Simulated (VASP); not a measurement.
# CsNiSn (P4/mmm) in VASP: a series of runs

The runs below take CsNiSn through single point, with PBE.

All numbers are computed with VASP 6.6.1; they aren't measurements. Logs are shortened: lines on timing, memory, paths and dates and some standing lists are left out, and cuts for length are marked.

### 1 The cell of the first run

The structure is tetragonal, space group P4/mmm (No. 123). The conventional cell has a = 3.642 Å, b = 3.642 Å, c = 7.224 Å, α = 90.00°, β = 90.00°, γ = 90.00°. Cs (site symmetry 4/mmm) has 2 Sn at 3.61 Å and 4 Cs at 3.64 Å and 8 Ni at 4.44 Å within 4.7 Å. Within 3.4 Å of Ni (site symmetry 4/mmm) lie 4 Sn at 2.58 Å. Within 3.4 Å of Sn (site symmetry 4/mmm) lie 4 Ni at 2.58 Å.

The cell was generated, and may not be a known phase.

### 2 Single point, PBE

Input file INCAR:

```
SYSTEM = CsNiSn
ALGO     = Normal         ! electronic algorithm
EDIFF    = 1E-6           ! SCF threshold, eV
ENCUT    = 520            ! plane-wave cutoff, eV
GGA      = PE             ! functional
ISIF     = 2              ! what is computed and relaxed
ISMEAR   = 0              ! smearing method
LASPH    = .TRUE.         ! aspherical terms in the spheres
LCHARG   = .TRUE.         ! write CHGCAR
LELF     = .TRUE.         ! ELF
LREAL    = .FALSE.        ! projectors in reciprocal space
LVHAR    = .TRUE.       
LWAVE    = .FALSE.        ! write WAVECAR
NBANDS   = 24             ! bands
NELM     = 80             ! most SCF steps
PREC     = Accurate       ! precision mode
SIGMA    = 0.1            ! smearing width, eV
```

Input file KPOINTS:

```
k-points
0
G
  6 6 4
  0 0 0
```

Input file POSCAR:

```
CsNiSn
1.0
    3.6424131191      0.0000000000      0.0000000000
    0.0000000000      3.6424131191      0.0000000000
    0.0000000000      0.0000000000      7.2240847816
Cs Ni Sn
1 1 1
Direct
    0.0000000000      0.0000000000      0.0000000000
    0.5000000000      0.5000000000      0.5000000000
    0.0000000000      0.0000000000      0.5000000000
```

Potentials or basis: VASP PAW PBE potentials, release 64 (Cs_sv, Ni, Sn_d).

The run is started by

```sh
cat potpaw_PBE.64/Cs_sv/POTCAR potpaw_PBE.64/Ni/POTCAR potpaw_PBE.64/Sn_d/POTCAR > POTCAR
mpirun -np 1 vasp_std > vasp.out
```

OUTCAR:

```text
SYSTEM = CsNiSn
   EDIFF = 1E-6
   ENCUT = 520
   GGA = PE
   ISIF = 2
   ISMEAR = 0
   LASPH = .TRUE.
   LREAL = .FALSE.
   NELM = 80
   PREC = Accurate

 ion  position               nearest neighbor table
   1  0.000  0.000  0.000-
   2  0.500  0.500  0.500-   3 2.58   3 2.58   3 2.58   3 2.58
   3  0.000  0.000  0.500-   2 2.58   2 2.58   2 2.58   2 2.58

  LATTYP: Found a simple tetragonal cell.
 ALAT       =     3.6424131191
 C/A-ratio  =     1.9833238420

  Lattice vectors:

 A1 = (   3.6424131191,   0.0000000000,   0.0000000000)
 A2 = (   0.0000000000,   3.6424131191,   0.0000000000)
 A3 = (   0.0000000000,   0.0000000000,   7.2240847816)

Analysis of symmetry for initial positions (statically):
=====================================================================
 Subroutine PRICEL returns:
 Original cell was already a primitive cell.

 Routine SETGRP: Setting up the symmetry group for a
 simple tetragonal supercell.

 Subroutine GETGRP returns: Found 16 space group operations
 (whereof 16 operations were pure point group operations)
 out of a pool of 16 trial point group operations.

The static configuration has the point symmetry D_4h.

Analysis of symmetry for dynamics (positions and initial velocities):
=====================================================================
 Subroutine PRICEL returns:
 Original cell was already a primitive cell.

 Routine SETGRP: Setting up the symmetry group for a
 simple tetragonal supercell.

 Subroutine GETGRP returns: Found 16 space group operations
 (whereof 16 operations were pure point group operations)
 out of a pool of 16 trial point group operations.

The dynamic configuration has the point symmetry D_4h.

 Subroutine INISYM returns: Found 16 space group operations
 (whereof 16 operations are pure point group operations),
 and found     1 'primitive' translations

----------------------------------------------------------------------------------------

                                     Primitive cell

  volume of cell :      95.8432

  direct lattice vectors                    reciprocal lattice vectors
     3.642413119  0.000000000  0.000000000     0.274543268  0.000000000  0.000000000
     0.000000000  3.642413119  0.000000000     0.000000000  0.274543268  0.000000000
     0.000000000  0.000000000  7.224084782     0.000000000  0.000000000  0.138425839

  length of vectors
     3.642413119  3.642413119  7.224084782     0.274543268  0.274543268  0.138425839

  position of ions in fractional coordinates (direct lattice)
     0.000000000  0.000000000  0.000000000
     0.500000000  0.500000000  0.500000000
     0.000000000  0.000000000  0.500000000

  ion indices of the primitive-cell ions
   primitive index   ion index
                 1           1
                 2           2
                 3           3

----------------------------------------------------------------------------------------

 KPOINTS: k-points

Automatic generation of k-mesh.
 Grid dimensions read from file:
 generate k-points for:    6    6    4

 Generating k-lattice:

  Cartesian coordinates                     Fractional coordinates (reciprocal lattice)
     0.045757211  0.000000000  0.000000000     0.166666667  0.000000000  0.000000000
     0.000000000  0.045757211  0.000000000     0.000000000  0.166666667  0.000000000
     0.000000000  0.000000000  0.034606460     0.000000000  0.000000000  0.250000000

  Length of vectors
     0.045757211  0.045757211  0.034606460

  Shift w.r.t. Gamma in fractional coordinates (k-lattice)
     0.000000000  0.000000000  0.000000000

 Subroutine IBZKPT returns following result:
 ===========================================

 Found     30 irreducible k-points:

 Following reciprocal coordinates:
            Coordinates               Weight
  0.000000  0.000000  0.000000      1.000000
  0.166667  0.000000  0.000000      4.000000
  0.333333  0.000000  0.000000      4.000000
  0.500000  0.000000  0.000000      2.000000
  0.166667  0.166667  0.000000      4.000000
  0.333333  0.166667  0.000000      8.000000
[... 16 lines left out ...]
  0.333333  0.000000  0.500000      4.000000
  0.500000  0.000000  0.500000      2.000000
 [... further k-points ...]
   k-points           NKPTS =     30   k-points in BZ     NKDIM =     30   number of bands    NBANDS=     24
   number of dos      NEDOS =    301   number of ions     NIONS =      3
   total plane-waves  NPLWV =  42336
   dimension x,y,z NGX =    28 NGY =   28 NGZ =   54
   dimension x,y,z NGXF=    56 NGYF=   56 NGZF=  108
   ions per type =               1   1   1
   NGX,Y,Z   is equivalent  to a cutoff of  12.78, 12.78, 12.43 a.u.
   NGXF,Y,Z  is equivalent  to a cutoff of  25.56, 25.56, 24.85 a.u.
 SYSTEM =  CsNiSn
   PREC   = accura    normal or accurate (medium, high low for compatibility)
   ISTART =      0    job   : 0-new  1-cont  2-samecut
   ICHARG =      2    charge: 1-file 2-atom 10-const
   ISPIN  =      1    spin polarized calculation?
   LNONCOLLINEAR =      F non collinear calculations
   LSORBIT =      F    spin-orbit coupling
   LASPH  =      T    aspherical Exc in radial PAW
   ENCUT  =  520.0 eV  38.22 Ry    6.18 a.u.   6.77  6.77 13.43*2*pi/ulx,y,z
   NELM   =     80;   NELMIN=  2; NELMDL= -5     # of ELM steps
   EDIFF  = 0.1E-05   stopping-criterion for ELM
   LREAL  =      F    real-space projection
[... 7 lines left out ...]
   TEBEG  =    0.0;   TEEND  =   0.0 temperature during run
   PSTRESS=    0.0 pullay stress
   NELECT =      33.0000    total number of electrons
   NUPDOWN=      -1.0000    fix difference up-down
   EMIN   =  10.00;   EMAX   =-10.00  energy-range for DOS
   EFERMI =   0.00;   METHOD = LEGACY
   ISMEAR =     0;   SIGMA  =   0.10  broadening in eV -4-tet -1-fermi 0-gaus
   EFERMI_NEDOS =   21; number of points for ismear=-14 and -15
   IALGO  =     38    algorithm
   IMIX   =      4    mixing-type and parameters
     AMIX     =   0.40;   BMIX     =  1.00
     AMIX_MAG =   1.60;   BMIX_MAG =  1.00
  volume/ion in A,a.u.               =      31.95       215.59
  Fermi-wavevector in a.u.,A,eV,Ry     =   1.147429  2.168326 17.913332  1.316593
  Thomas-Fermi vector in A             =   2.284109
   LORBIT       =      0    0 simple, 1 ext, 2 COOP (PROOUT), +10 PAW based schemes
   GGA     = PE    functional components
   LHFCALC =     F    Hartree Fock is set to
   AEXX    =    0.0000 exact exchange contribution
   IVDW    =     0    specifies the selected vdW correction
   LEPSILON=     F    determine dielectric tensor
   LRPA    =     F    only Hartree local field effects (RPA)
 non-spin polarized calculation
 Gauss-broadening in eV      SIGMA  =   0.10
  energy-cutoff  :      520.00
  volume of cell :       95.84
 maximum number of plane-waves:      2620
 NGX is ok and might be reduce to    28

 number of electron      32.9999994 magnetization

 Free energy of the ion-electron system (eV)
  ---------------------------------------------------
  ext. energy  EPLUGINS =         0.00000000
  ---------------------------------------------------
  free energy    TOTEN  =        -9.45457170 eV

  energy without entropy =       -9.43293651  energy(sigma->0) =       -9.44375410

 E-fermi :   4.7054     XC(G=0):  -8.9806

 val. band max:        4.6764353132   @ k =   0.3333   0.3333   0.2500
 cond. band min:       4.7093694959   @ k =   0.1667   0.0000   0.5000
 fundamental gap:      0.0329341827
 Fermi energy:         4.7054456768

 k-point     1 :       0.0000    0.0000    0.0000
  band No.  band energies     occupation
      1     -19.2989      2.00000
      2     -16.7034      2.00000
      3     -16.5981      2.00000
      4     -16.5981      2.00000
      5     -16.5960      2.00000
      6     -16.5919      2.00000
[... 16 lines left out ...]
     23      10.3891      0.00000
     24      10.4512      0.00000

 k-point     2 :       0.1667    0.0000    0.0000
  band No.  band energies     occupation
      1     -19.2399      2.00000
      2     -16.6967      2.00000
      3     -16.6037      2.00000
      4     -16.5974      2.00000
      5     -16.5969      2.00000
      6     -16.5762      2.00000
[... 16 lines left out ...]
     23      10.6171      0.00000
     24      11.3723      0.00000

 k-point     3 :       0.3333    0.0000    0.0000
  band No.  band energies     occupation
      1     -19.1172      2.00000
      2     -16.6859      2.00000
      3     -16.6148      2.00000
      4     -16.5987      2.00000
      5     -16.5959      2.00000
      6     -16.5419      2.00000
[... 16 lines left out ...]
     23       9.8764      0.00000
     24      11.0097      0.00000

 k-point     4 :       0.5000    0.0000    0.0000
  band No.  band energies     occupation
      1     -19.0534      2.00000
      2     -16.6814      2.00000
      3     -16.6204      2.00000
      4     -16.5996      2.00000
      5     -16.5952      2.00000
      6     -16.5237      2.00000
[... 16 lines left out ...]
     23      10.2711      0.00000
     24      10.4622      0.00000

 k-point     5 :       0.1667    0.1667    0.0000
  band No.  band energies     occupation
      1     -19.1814      2.00000
      2     -16.6899      2.00000
      3     -16.6033      2.00000
      4     -16.6028      2.00000
      5     -16.6001      2.00000
      6     -16.5616      2.00000
[... 451 lines left out ...]
 k-point    22 :       0.1667    0.0000    0.5000
  band No.  band energies     occupation
      1     -19.2385      2.00000
      2     -16.6993      2.00000
      3     -16.6037      2.00000
      4     -16.5974      2.00000
      5     -16.5969      2.00000
      6     -16.5762      2.00000
[... 16 lines left out ...]
     23      11.0708      0.00000
     24      11.2237      0.00000

 k-point    23 :       0.3333    0.0000    0.5000
  band No.  band energies     occupation
      1     -19.1158      2.00000
      2     -16.6885      2.00000
      3     -16.6148      2.00000
      4     -16.5987      2.00000
      5     -16.5959      2.00000
      6     -16.5420      2.00000
[... 16 lines left out ...]
     23      10.2554      0.00000
     24      11.0857      0.00000

 k-point    24 :       0.5000    0.0000    0.5000
  band No.  band energies     occupation
      1     -19.0518      2.00000
      2     -16.6840      2.00000
      3     -16.6204      2.00000
      4     -16.5996      2.00000
      5     -16.5952      2.00000
      6     -16.5239      2.00000
[... 16 lines left out ...]
     23      10.4267      0.00000
     24      11.5753      0.00000

 [... further k-points ...]

------------------------ aborting loop because EDIFF is reached ----------------------------------------

  FORCE on cell =-STRESS in cart. coord.  units (eV):
  Direction    XX          YY          ZZ          XY          YZ          ZX
  --------------------------------------------------------------------------------------
  -------------------------------------------------------------------------------------
  Total       -0.0643981     -0.0643981      0.2621242      0.0000000     -0.0000000      0.0000000
  in kB       -1.0765212     -1.0765212      4.3818396      0.0000000     -0.0000000      0.0000000
  external PRESSURE =       0.7429324 kB  Pullay stress =       0.0000000 kB

 VOLUME and BASIS-vectors are now :
 -----------------------------------------------------------------------------
  energy-cutoff  :      520.00
  volume of cell :       95.84
      direct lattice vectors                 reciprocal lattice vectors
     3.642413119  0.000000000  0.000000000     0.274543268  0.000000000  0.000000000
     0.000000000  3.642413119  0.000000000     0.000000000  0.274543268  0.000000000
     0.000000000  0.000000000  7.224084782     0.000000000  0.000000000  0.138425839

 POSITION                                       TOTAL-FORCE (eV/Angst)
 -----------------------------------------------------------------------------------
      0.00000      0.00000      0.00000         0.000000      0.000000      0.000000
      1.82121      1.82121      3.61204         0.000000      0.000000      0.000000
      0.00000      0.00000      3.61204         0.000000      0.000000      0.000000
 -----------------------------------------------------------------------------------
    total drift:                                0.000000      0.000000      0.000000

  FREE ENERGIE OF THE ION-ELECTRON SYSTEM (eV)
  ---------------------------------------------------
  free  energy   TOTEN  =        -9.4545716977 eV

  energy  without entropy=       -9.4329365071  energy(sigma->0) =       -9.44375410
```

It took 34 s on 1 thread of AMD EPYC 9R45 (Zen 5), shared host; peak memory 0.21 GiB.

What came out:

| Item | Value |
| --- | --- |
| Free energy | -9.4546 eV |
| Pressure | 0.1 GPa |
| Band gap on the k mesh | zero (an odd number of electrons rules out a gap without spin polarisation) |

Stress tensor (GPa, compression positive):
```
-0.11  0.00  0.00
 0.00 -0.11  0.00
 0.00  0.00  0.44
```

Caveat: spin-orbit coupling is left out, which moves the levels of the heavy elements.

### 3 Single point, PBE, collinear spin, ferromagnetic start

This run uses another cell than the first one, of 29.32 Å³/atom.

Input file INCAR:

```
PREC = Accurate
ENCUT = 520
EDIFF = 1E-6
ISMEAR = 0
SIGMA = 0.1
LREAL = F
LASPH = T
NELM = 150
ALGO = Normal
ISIF = 2
LWAVE = F
LCHARG = T
ISPIN = 2
MAGMOM = 0 2 0
LORBIT = 11
LMAXMIX = 4
GGA = PE
LELF = T
LVHAR = T
NBANDS = 28
```

Input file KPOINTS:

```
Automatic mesh
0
Gamma
  4 4 4
```

Input file POSCAR:

```
CsNiSn
1.0
    4.2067271200      0.0000000000      0.0000000000
    0.0000000000      4.2067271200      0.0000000000
    0.0000000000      0.0000000000      4.9701936300
Cs Ni Sn
1 1 1
Direct
    0.0000000000      0.0000000000      0.0000000000
    0.5000000000      0.5000000000      0.5000000000
    0.0000000000      0.0000000000      0.5000000000
```

Potentials or basis: VASP PAW PBE potentials, release 64 (Cs_sv, Ni, Sn_d).

The run is started by

```sh
cat potpaw_PBE.64/Cs_sv/POTCAR potpaw_PBE.64/Ni/POTCAR potpaw_PBE.64/Sn_d/POTCAR > POTCAR
mpirun -np 1 vasp_std > vasp.out
```

Run time: 49 s. Hardware: 1 thread of AMD EPYC 9R45 (Zen 5), shared host; peak memory 0.24 GiB.

It converged, with:

| Item | Value |
| --- | --- |
| Free energy | -4.0404 eV |
| Pressure | 17.0 GPa |
| Net moment | 0.00 μB per cell |
| Valence electrons inside the program's atomic spheres | Cs 6.82; Ni 8.96; Sn 12.57 |

Stress tensor (GPa, compression positive):
```
-7.90  0.00  0.00
 0.00 -7.90  0.00
 0.00  0.00 66.89
```

Levels at points of the mesh, in eV from the Fermi level:
Spin up:
| k point | band 13 | band 14 | band 15 | band 16 | band 17 | band 18 | band 19 | band 20 |
| --- | --- | --- | --- | --- | --- | --- | --- | --- |
| (0.00, 0.00, 0.00) | -0.98 | -0.72 | -0.72 | -0.09 | 0.98 | 0.98 | 1.96 | 2.68 |
| (0.50, 0.00, 0.00) | -0.79 | -0.77 | -0.72 | -0.68 | 1.02 | 1.12 | 3.04 | 3.13 |
| (0.50, 0.50, 0.00) | -1.54 | -0.97 | -0.97 | -0.71 | -0.53 | -0.52 | 2.70 | 2.70 |
| (0.00, 0.00, 0.50) | -0.97 | -0.67 | -0.67 | -0.67 | -0.67 | -0.58 | 0.02 | 2.06 |
| (0.50, 0.00, 0.50) | -1.26 | -0.76 | -0.75 | -0.61 | 0.25 | 1.28 | 2.07 | 2.08 |
| (0.50, 0.50, 0.50) | -0.76 | -0.76 | -0.71 | -0.57 | -0.30 | -0.01 | 0.11 | 0.21 |
Spin down:
```tsv
k point	band 13	band 14	band 15	band 16	band 17	band 18	band 19	band 20
(0.00, 0.00, 0.00)	-0.98	-0.72	-0.72	-0.09	0.98	0.98	1.96	2.68
(0.50, 0.00, 0.00)	-0.79	-0.77	-0.72	-0.68	1.02	1.12	3.04	3.13
(0.50, 0.50, 0.00)	-1.54	-0.97	-0.97	-0.71	-0.54	-0.52	2.70	2.70
(0.00, 0.00, 0.50)	-0.97	-0.68	-0.68	-0.67	-0.67	-0.58	0.02	2.06
(0.50, 0.00, 0.50)	-1.26	-0.76	-0.75	-0.61	0.25	1.28	2.07	2.08
(0.50, 0.50, 0.50)	-0.76	-0.76	-0.71	-0.57	-0.30	-0.01	0.11	0.21
```

Caveat: the k points lie up to 0.37 Å⁻¹ apart; the moments typed at the start vanished in this run; spin-orbit coupling is left out, which moves the levels of the heavy elements.

(Continued in part 2 of 2.)

The gap in the log of VASP goes by the Fermi energy; the results here count the filled bands.